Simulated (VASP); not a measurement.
# ZrO2 (P4_2/nmc) in VASP: vibrations by perturbation theory with PBE

Aim: the vibrations by perturbation theory of ZrO2 with PBE.

Program: VASP 6.6.1. These are calculated values, not measurements. Logs are shortened: lines on timing, memory, paths and dates and some standing lists are left out, and cuts for length are marked.

**1. The cell of the first run**

It takes space group P4_2/nmc (No. 137, tetragonal). Conventional cell: a = 3.621 Å, b = 3.621 Å, c = 5.282 Å, α = 90.00°, β = 90.00°, γ = 90.00°. Within 2.8 Å of Zr (site symmetry -4m2) lie 8 O at 2.08 to 2.43 Å. O (site symmetry 2mm) has 4 Zr at 2.08 to 2.43 Å and 6 O at 2.63 to 2.64 Å within 2.8 Å.

**2. Vibrations by perturbation theory, PBE**

The input, INCAR:

```
PREC = Accurate ; ENCUT = 600
EDIFF = 1E-8 ; ISMEAR = 0
SIGMA = 0.01 ; LREAL = F
LASPH = T ; NELM = 120
ALGO = Normal ; ISIF = 2
LWAVE = F ; LCHARG = F
GGA = PE ; IBRION = 8
NSW = 1 ; LEPSILON = T
GGA_COMPAT = F
```

The input, KPOINTS:

```
Automatic mesh
0
Gamma
  6 6 4
```

The input, POSCAR:

```
ZrO2
1.0
    3.6210004931      0.0000000000      0.0000000000
    0.0000000000      3.6210004931      0.0000000000
    0.0000000000      0.0000000000      5.2824378565
Zr O
2 4
Direct
    0.0000000000      0.0000000000      0.0000000000
    0.5000000000      0.5000000000      0.5000000000
    0.0000000000      0.5000000000      0.3071893852
    0.0000000000      0.5000000000      0.8071893852
    0.5000000000      0.0000000000      0.6928106148
    0.5000000000      0.0000000000      0.1928106148
```

Potentials or basis: VASP PAW PBE potentials, release 64 (Zr_sv, O).

Run with:

```console
$ cat potpaw_PBE.64/Zr_sv/POTCAR potpaw_PBE.64/O/POTCAR > POTCAR
$ mpirun -np 1 vasp_std > vasp.out
```

OUTCAR:

```text
PREC = Accurate
   ENCUT = 600
   EDIFF = 1E-8
   ISMEAR = 0
   LREAL = F
   LASPH = T
   NELM = 120
   ISIF = 2
   GGA = PE
   IBRION = 8
   NSW = 1
   LEPSILON = T

 ion  position               nearest neighbor table
   1  0.000  0.000  0.000-   4 2.08   6 2.08   4 2.08   6 2.08   3 2.43   5 2.43   5 2.43   3 2.43
                             2 3.68   2 3.68   2 3.68   2 3.68   2 3.68   2 3.68   2 3.68   2 3.68
   2  0.500  0.500  0.500-   3 2.08   5 2.08   5 2.08   3 2.08   4 2.43   6 2.43   6 2.43   4 2.43
                             1 3.68   1 3.68   1 3.68   1 3.68   1 3.68   1 3.68   1 3.68   1 3.68
   3  0.000  0.500  0.307-   2 2.08   2 2.08   1 2.43   1 2.43
   4  0.000  0.500  0.807-   1 2.08   1 2.08   2 2.43   2 2.43
   5  0.500  0.000  0.693-   2 2.08   2 2.08   1 2.43   1 2.43
   6  0.500  0.000  0.193-   1 2.08   1 2.08   2 2.43   2 2.43

  LATTYP: Found a simple tetragonal cell.
 ALAT       =     3.6210004931
 C/A-ratio  =     1.4588337855

  Lattice vectors:

 A1 = (   3.6210004931,   0.0000000000,   0.0000000000)
 A2 = (   0.0000000000,   3.6210004931,   0.0000000000)
 A3 = (   0.0000000000,   0.0000000000,   5.2824378565)

Analysis of symmetry for initial positions (statically):
=====================================================================
 Subroutine PRICEL returns:
 Original cell was already a primitive cell.

 Routine SETGRP: Setting up the symmetry group for a
 simple tetragonal supercell.

 Subroutine GETGRP returns: Found 16 space group operations
 (whereof  8 operations were pure point group operations)
 out of a pool of 16 trial point group operations.

The static configuration has the point symmetry D_2d.
 The point group associated with its full space group is D_4h.

Analysis of symmetry for dynamics (positions and initial velocities):
=====================================================================
 Subroutine PRICEL returns:
 Original cell was already a primitive cell.

 Routine SETGRP: Setting up the symmetry group for a
 simple tetragonal supercell.

 Subroutine GETGRP returns: Found 16 space group operations
 (whereof  8 operations were pure point group operations)
 out of a pool of 16 trial point group operations.

The dynamic configuration has the point symmetry D_2d.
 The point group associated with its full space group is D_4h.

 Subroutine INISYM returns: Found 16 space group operations
 (whereof  8 operations are pure point group operations),
 and found     1 'primitive' translations

----------------------------------------------------------------------------------------
[... 1004 lines left out ...]
  x     0.00000     0.00000     0.00000     0.00000     0.00000     0.00000
  y     0.00000     0.00000     0.00000     0.00000     0.00000     0.00000
  z     0.00000     0.00000     0.00000     0.00000     0.00000     0.00000

 PIEZOELECTRIC TENSOR (including local field effects)  for field in x, y, z        (C/m^2)
          XX          YY          ZZ          XY          YZ          ZX
  --------------------------------------------------------------------------------
  x     0.00000     0.00000     0.00000     0.00000     0.00000     0.00000
  y     0.00000     0.00000     0.00000     0.00000     0.00000     0.00000
  z     0.00000     0.00000     0.00000     0.00000     0.00000     0.00000

 BORN EFFECTIVE CHARGES (including local field effects) (in |e|, cummulative output)
 ---------------------------------------------------------------------------------
 ion    1
    1     5.79408     0.00000    -0.00000
    2     0.00000     5.79408     0.00000
    3     0.00000     0.00000     4.79297
 ion    2
    1     5.79408     0.00000    -0.00000
    2     0.00000     5.79408     0.00000
    3     0.00000     0.00000     4.79297
 ion    3
    1    -3.78387     0.00000     0.00000
    2     0.00000    -2.01021     0.00000
    3     0.00000     0.00000    -2.39648
 ion    4
    1    -2.01021     0.00000    -0.00000
    2     0.00000    -3.78387     0.00000
    3     0.00000     0.00000    -2.39648
 ion    5
    1    -2.01021     0.00000    -0.00000
    2     0.00000    -3.78387     0.00000
    3     0.00000     0.00000    -2.39648
 ion    6
    1    -3.78387     0.00000     0.00000
    2     0.00000    -2.01021     0.00000
    3     0.00000     0.00000    -2.39648

 INTERNAL STRAIN TENSOR FOR ION    6 for displacements in x,y,z  (eV/Angst):
          X           Y           Z          XY          YZ          ZX
  --------------------------------------------------------------------------------
  x     0.00000     0.00000     0.00000     0.00000     0.00000    -7.13098
  y     0.00000     0.00000     0.00000     0.00000     1.74120     0.00000
  z   -10.69489     2.59372    -8.79350     0.00000     0.00000     0.00000

 SECOND DERIVATIVES (NOT SYMMETRIZED)
 ------------------------------------
               1X          1Y          1Z          2X          2Y          2Z          3X          3Y          3Z          4X          4Y          4Z          5X          5Y          5Z          6X          6Y          6Z
  1X    -8.225778    0.000000    0.000000    0.414601    0.000000    0.000000    0.715613    0.000000    0.000000    1.311902    0.000000    0.000000   -1.964402    0.000000    0.000000    7.748064    0.000000    0.000000
  1Y     0.000000   -8.225778    0.000000    0.000000    0.414601    0.000000    0.000000   -1.964402    0.000000    0.000000    7.748064    0.000000    0.000000    0.715613    0.000000    0.000000    1.311902    0.000000
  1Z     0.000000    0.000000  -22.578551    0.000000    0.000000   13.464349    0.000000    0.000000   -1.699012    0.000000    0.000000    6.256113    0.000000    0.000000   -1.699012    0.000000    0.000000    6.256113
  2X     0.414601    0.000000    0.000000   -8.225778    0.000000    0.000000    7.748064    0.000000    0.000000   -1.964402    0.000000    0.000000    1.311902    0.000000    0.000000    0.715613    0.000000    0.000000
  2Y     0.000000    0.414601    0.000000    0.000000   -8.225778    0.000000    0.000000    1.311902    0.000000    0.000000    0.715613    0.000000    0.000000    7.748064    0.000000    0.000000   -1.964402    0.000000
  2Z     0.000000    0.000000   13.464349    0.000000    0.000000  -22.578551    0.000000    0.000000    6.256113    0.000000    0.000000   -1.699012    0.000000    0.000000    6.256113    0.000000    0.000000   -1.699012
  3X     0.684544    0.000000    0.000000    7.754768    0.000000    0.000000  -15.899016    0.000000    0.000000    0.626357    0.000000    0.000000    0.386962    0.000000    0.000000    6.446385    0.000000    0.000000
  3Y     0.000000   -1.971265    0.000000    0.000000    1.306102    0.000000    0.000000   -5.059301    0.000000    0.000000    0.626878    0.000000    0.000000    0.406958    0.000000    0.000000    4.690628    0.000000
  3Z     0.000000    0.000000   -1.698472    0.000000    0.000000    6.255492    0.000000    0.000000  -12.470201    0.000000    0.000000    7.490406    0.000000    0.000000    1.354990    0.000000    0.000000   -0.932216
  4X     1.306102    0.000000    0.000000   -1.971265    0.000000    0.000000    0.626878    0.000000    0.000000   -5.059301    0.000000    0.000000    4.690628    0.000000    0.000000    0.406958    0.000000    0.000000
  4Y     0.000000    7.754768    0.000000    0.000000    0.684544    0.000000    0.000000    0.626357    0.000000    0.000000  -15.899016    0.000000    0.000000    6.446385    0.000000    0.000000    0.386962    0.000000
  4Z     0.000000    0.000000    6.255492    0.000000    0.000000   -1.698472    0.000000    0.000000    7.490406    0.000000    0.000000  -12.470201    0.000000    0.000000   -0.932216    0.000000    0.000000    1.354990
  5X    -1.971265    0.000000    0.000000    1.306102    0.000000    0.000000    0.406958    0.000000    0.000000    4.690628    0.000000    0.000000   -5.059301    0.000000    0.000000    0.626878    0.000000    0.000000
  5Y     0.000000    0.684544    0.000000    0.000000    7.754768    0.000000    0.000000    0.386962    0.000000    0.000000    6.446385    0.000000    0.000000  -15.899016    0.000000    0.000000    0.626357    0.000000
  5Z     0.000000    0.000000   -1.698472    0.000000    0.000000    6.255492    0.000000    0.000000    1.354990    0.000000    0.000000   -0.932216    0.000000    0.000000  -12.470201    0.000000    0.000000    7.490406
  6X     7.754768    0.000000    0.000000    0.684544    0.000000    0.000000    6.446385    0.000000    0.000000    0.386962    0.000000    0.000000    0.626357    0.000000    0.000000  -15.899016    0.000000    0.000000
  6Y     0.000000    1.306102    0.000000    0.000000   -1.971265    0.000000    0.000000    4.690628    0.000000    0.000000    0.406958    0.000000    0.000000    0.626878    0.000000    0.000000   -5.059301    0.000000
  6Z     0.000000    0.000000    6.255492    0.000000    0.000000   -1.698472    0.000000    0.000000   -0.932216    0.000000    0.000000    1.354990    0.000000    0.000000    7.490406    0.000000    0.000000  -12.470201

 Eigenvectors and eigenvalues of the dynamical matrix
 ----------------------------------------------------

   1 f  =   18.649462 THz   117.178026 2PiTHz  622.079096 cm-1    77.127943 meV
             X         Y         Z           dx          dy          dz
      0.000000  0.000000  0.000000     0.083082    0.053289    0.000000
      1.810500  1.810500  2.641219    -0.083082   -0.053289    0.000000
      0.000000  1.810500  1.622709     0.589060    0.012282   -0.000000
      0.000000  1.810500  4.263928    -0.019148   -0.377821    0.000000
      1.810500  0.000000  3.659729     0.019148    0.377821    0.000000
      1.810500  0.000000  1.018510    -0.589060   -0.012282   -0.000000
[... 145 lines left out ...]
  18 f/i=    0.011092 THz     0.069695 2PiTHz    0.370001 cm-1     0.045874 meV
             X         Y         Z           dx          dy          dz
      0.000000  0.000000  0.000000    -0.601466    0.093734    0.000000
      1.810500  1.810500  2.641219    -0.601466    0.093734    0.000000
      0.000000  1.810500  1.622709    -0.252332    0.039027    0.000000
      0.000000  1.810500  4.263928    -0.250422    0.039324    0.000000
      1.810500  0.000000  3.659729    -0.250422    0.039324    0.000000
      1.810500  0.000000  1.018510    -0.252332    0.039027    0.000000

--------------------------------------------------------------------------------------------------------

 MACROSCOPIC STATIC DIELECTRIC TENSOR IONIC CONTRIBUTION
 ------------------------------------------------------
         126.787750     0.000000    -0.000000
           0.000000   126.787750     0.000000
          -0.000000     0.000000    13.170344
 ------------------------------------------------------

 ELASTIC MODULI CONTR FROM IONIC RELAXATION (kBar)
 Direction    XX          YY          ZZ          XY          YZ          ZX
 --------------------------------------------------------------------------------
 XX        -808.2841    246.2740   -610.0398      0.0000     -0.0000     -0.0000
 YY         246.2740   -808.2841   -610.0398      0.0000      0.0000     -0.0000
 ZZ        -610.0398   -610.0398  -1324.3485      0.0000      0.0000     -0.0000
 XY           0.0000      0.0000      0.0000      0.0000      0.0000      0.0000
 YZ          -0.0000      0.0000      0.0000      0.0000   -797.7980     -0.0000
 ZX          -0.0000     -0.0000     -0.0000      0.0000     -0.0000   -796.9537
 --------------------------------------------------------------------------------

 PIEZOELECTRIC TENSOR IONIC CONTR  for field in x, y, z        (C/m^2)
          XX          YY          ZZ          XY          YZ          ZX
  --------------------------------------------------------------------------------
  x    -0.00000     0.00000    -0.00000     0.00000     0.00000     0.00000
  y     0.00000     0.00000     0.00000     0.00000     0.00000     0.00000
  z     0.00000    -0.00000    -0.00000     0.00000     0.00000    -0.00000
```

Wall time 64 min (1 thread of Oxide Virtual Turin-like, shared host); peak memory 0.59 GiB.

Results:

| Quantity | Value |
| --- | --- |
| Electronic dielectric tensor (diagonal) | 5.72, 5.72, 4.99 |
| Born charges (mean of the diagonal) | Zr +5.46; O -2.73 e |
| Highest phonon frequency at Γ, LO-TO splitting left out | 622 cm⁻¹ |

Phonon frequencies in cm⁻¹ (negative: imaginary):
```tsv
q point	frequencies
(0.000, 0.000, 0.000)	0 0 0 72 72 124 124 280 303 323 411 411 430 430 574 615 622 622
```

Electronic dielectric tensor:
```
5.72 0.00 0.00
0.00 5.72 0.00
0.00 0.00 4.99
```

Born effective charge tensors (e):
atom 1, Zr
```
5.79 0.00 0.00
0.00 5.79 0.00
0.00 0.00 4.79
```
atom 2, Zr
```
5.79 0.00 0.00
0.00 5.79 0.00
0.00 0.00 4.79
```
atom 3, O
```
-3.78  0.00  0.00
 0.00 -2.01  0.00
 0.00  0.00 -2.40
```
atom 4, O
```
-2.01  0.00  0.00
 0.00 -3.78  0.00
 0.00  0.00 -2.40
```
atom 5, O
```
-2.01  0.00  0.00
 0.00 -3.78  0.00
 0.00  0.00 -2.40
```
atom 6, O
```
-3.78  0.00  0.00
 0.00 -2.01  0.00
 0.00  0.00 -2.40
```
